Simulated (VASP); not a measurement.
Here is a VASP 6.6.1 calculation.

POSCAR

```
Ni
1.0
    0.0000000000      1.7394161781      1.7394161781
    1.7394161781      0.0000000000      1.7394161781
    1.7394161781      1.7394161781      0.0000000000
Ni
1
Direct
    0.0000000000      0.0000000000      0.0000000000
```

Contents of INCAR.step1:

```
SYSTEM = Ni
PREC = Accurate
ENCUT = 520
ISMEAR = 0
SIGMA = 0.05
LREAL = .FALSE.
LASPH = .TRUE.
NELM = 80
NBANDS = 11
GGA = PE
ALGO = Normal
EDIFF = 1E-4
LWAVE = .TRUE.
LCHARG = .FALSE.
```

Contents of INCAR.step2:

```
SYSTEM = Ni
PREC = Accurate
ENCUT = 520
EDIFF = 1E-6
ISMEAR = 0
SIGMA = 0.05
LREAL = .FALSE.
LASPH = .TRUE.
NELM = 80
ALGO = Normal
ISIF = 2
LWAVE = .FALSE.
LCHARG = .TRUE.
METAGGA = R2SCAN
LMIXTAU = .TRUE.
LELF = .TRUE.
LVHAR = .TRUE.
NBANDS = 11
ISTART = 1
```

KPOINTS

```
regular mesh
0
G
  20 20 20
  0 0 0
```

Potentials or basis: VASP PAW PBE potentials, release 64 (Ni).

Launch:

```sh
$ cat potpaw_PBE.64/Ni/POTCAR > POTCAR
$ cp INCAR.step1 INCAR
$ mpirun -np 1 vasp_std > vasp.out
$ cp INCAR.step2 INCAR
$ mpirun -np 1 vasp_std > vasp.out
```

(1) Estimate the band gap on the k mesh.

(2) Estimate the pressure.

Results:

(1) zero (bands 5 and 6 overlap by 1.12 eV).

(2) -2.4 GPa.

Caveat: the PAW data sets were made with another functional, which shifts forces and pressure a little; the run has no spin polarisation.

Run time: the r2SCAN single point behind this needed 58 s of wall time on one MPI rank of AMD EPYC 9R45 (Zen 5). The host was shared with other jobs, which can slow a run.
